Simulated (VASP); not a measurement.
## ZrF: single point with PBE

Crystal: ZrF.

```
Zr F
1.0
     3.11525    0.00000    0.00000
     0.00000    3.11525    0.00000
     0.00000    0.00000    3.11525
Zr F
1 1
Direct
  0.00000 0.00000 0.00000
  0.50000 0.50000 0.50000
```

The cell was generated, and may not be a known phase.

```yaml
Program: VASP 6.6.1
Task: single point
Functional: PBE
Potentials_or_basis: VASP PAW PBE potentials, release 64 (Zr_sv, F)
Cutoff: 600 eV
k_mesh: 6 × 6 × 6
Occupations: gaussian, width 0.1 eV
Spin: collinear spin
Starting_moments: "[1.0, 0.0] μB"
```

```json
{
  "Pressure": "-0.2 GPa",
  "Net moment": "0.00 μB per cell",
  "Valence electrons inside the program's atomic spheres": "Zr 9.90; F 6.01"
}
```

Levels at points of the mesh, in eV from the Fermi level:
Spin up:
```
           k point  band 6  band 7  band 8  band 9  band 10  band 11  band 12  band 13  band 14  band 15
(0.00, 0.00, 0.00)   -7.06   -7.06   -7.06   -2.58    -2.19    -2.19     3.63     3.63     3.63    13.75
(0.50, 0.00, 0.00)   -8.89   -7.25   -7.25   -1.42     0.23     2.46     2.46     2.98     3.93     7.47
(0.50, 0.50, 0.00)   -7.94   -7.94   -6.92   -1.34    -1.13     1.70     1.70     5.24     6.55     6.55
(0.50, 0.50, 0.50)   -8.57   -8.57   -8.57    1.15     1.15     1.15     5.40     5.40     6.86     6.86
```
Spin down:
```tsv
k point	band 6	band 7	band 8	band 9	band 10	band 11	band 12	band 13	band 14	band 15
(0.00, 0.00, 0.00)	-7.06	-7.06	-7.06	-2.58	-2.19	-2.19	3.63	3.63	3.63	13.75
(0.50, 0.00, 0.00)	-8.89	-7.25	-7.25	-1.42	0.23	2.46	2.46	2.98	3.93	7.47
(0.50, 0.50, 0.00)	-7.94	-7.94	-6.92	-1.34	-1.13	1.70	1.70	5.24	6.55	6.55
(0.50, 0.50, 0.50)	-8.57	-8.57	-8.57	1.15	1.15	1.15	5.40	5.40	6.86	6.86
```

Wall time 38 s on 1 thread of Intel(R) Xeon(R) Processor (Emerald Rapids) (shared host), peak memory 0.18 GiB.
